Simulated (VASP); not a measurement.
Co:

```
Co
1.0
     2.48736    0.00000    0.00000
    -1.24368    2.15412    0.00000
     0.00000    0.00000    4.06329
Co
2
Direct
  0.66667 0.33333 0.25986
  0.33333 0.66667 0.74014
```

Base run:

```yaml
Program: VASP 6.6.1
Functional: PBEsol
Potentials_or_basis: VASP PAW PBE potentials, release 64 (Co_sv)
Cutoff: 600 eV
k_mesh: 13 × 13 × 7
Occupations: fermi-dirac, width 0.1 eV
Spin: no spin polarisation
```

Its results: band gap on the k mesh zero (band 17 reaches 12.03 eV, above the bottom of band 18 at 10.68 eV); pressure -23.6 GPa; largest force 0.521 eV/Å.

**Question.** The run is repeated on the same cell with these changes: potentials or basis from VASP PAW PBE potentials, release 64 (Co_sv) to VASP PAW PBE potentials, release 64 (Co); cutoff from 600 eV to 520 eV; further incar settings from ALGO = Normal; EDIFF = 1e-06; NBANDS = 24 to ALGO = Normal; EDIFF = 1e-06; NBANDS = 16; valence electrons from 34 to 18. What comes out?

**Answer.** Band gap on the k mesh zero (band 9 reaches 10.26 eV, above the bottom of band 10 at 8.92 eV); pressure -20.4 GPa; largest force 0.507 eV/Å.

Caveats: the PAW data sets were made with another functional, which shifts forces and pressure a little; the run has no spin polarisation.

Timing: of two timed runs behind this (PBEsol single point; inputs of 2 atoms), the shorter took 16 s of wall time and the longer 31 s, on one MPI rank of AMD EPYC 9R45 (Zen 5) or Intel Xeon 6975P-C (Granite Rapids). Launch command: `mpirun -np 1 vasp_std > vasp.out`. The hosts were shared with other jobs, which can slow a run.
